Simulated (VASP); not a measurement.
BP, 4 atoms in the cell. The structure is hexagonal, space group P6_3/mmc (No. 194). Conventional cell: a = 3.282 Å, b = 3.282 Å, c = 4.102 Å, α = 90.00°, β = 90.00°, γ = 120.00°. Within 2.5 Å of B (site symmetry -6m2) lie 5 P at 1.89 to 2.05 Å. P (site symmetry -6m2) has 5 B at 1.89 to 2.05 Å within 2.5 Å. 

| Item | Value |
| --- | --- |
| Program | VASP 6.6.1 |
| Task | relaxation of cell and atoms |
| Functional | PBE |
| Potentials or basis | VASP PAW PBE potentials, release 64 (B_h, P) |
| Cutoff | 1230 eV |
| k mesh | 12 × 12 × 6 |
| Occupations | fermi-dirac, width 0.02 eV |
| Spin | no spin polarisation |
| Dipole correction | no |
| Further INCAR settings | ALGO = Normal; EDIFF = 1e-07; IBRION = 2; EDIFFG = -0.005; NSW = 80; ISIF = 3 |

Potentials or basis: VASP PAW PBE potentials, release 64 (B_h, P).

Run with:

```sh
$ cat potpaw_PBE.64/B_h/POTCAR potpaw_PBE.64/P/POTCAR > POTCAR
$ mpirun -np 1 vasp_std > vasp.out
```

Hardware: 1 thread of Intel(R) Xeon(R) Platinum 8488C (Sapphire Rapids), on a shared host.

Problem. Estimate the wall time of this run.

Solution. Wall time 21 min on 1 thread of Intel(R) Xeon(R) Platinum 8488C (Sapphire Rapids) (shared host), peak memory 0.36 GiB. Counts: scf iterations 182, k points 76, ion steps 19.
